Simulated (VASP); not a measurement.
Pt, 4 atoms in the cell. The cell holds a slab with vacuum, 4 atoms: a = 2.809 Å, b = 3.972 Å, c = 20.213 Å, α = 90.00°, β = 90.00°, γ = 90.00°. 

* Program: VASP 6.6.1
* Task: single point
* Functional: PBE
* Potentials or basis: VASP PAW PBE potentials, release 64 (Pt)
* Cutoff: 520 eV
* k mesh: 14 × 10 × 1
* Occupations: fermi-dirac, width 0.1 eV
* Spin: no spin polarisation
* Dipole correction: yes
* Further INCAR settings: ALGO = Normal; EDIFF = 1e-07; NBANDS = 28

Potentials or basis: VASP PAW PBE potentials, release 64 (Pt).

Launch:

```sh
$ cat potpaw_PBE.64/Pt/POTCAR > POTCAR
$ mpirun -np 1 vasp_std > vasp.out
```

Hardware: 1 thread of Intel Xeon 8481C (shared host).

Q: How long does it take, and how much memory?

A: Wall time 6.4 min on 1 thread of Intel Xeon 8481C, on a shared host, peak memory 0.45 GiB. Counts: scf iterations 24, k points 48.
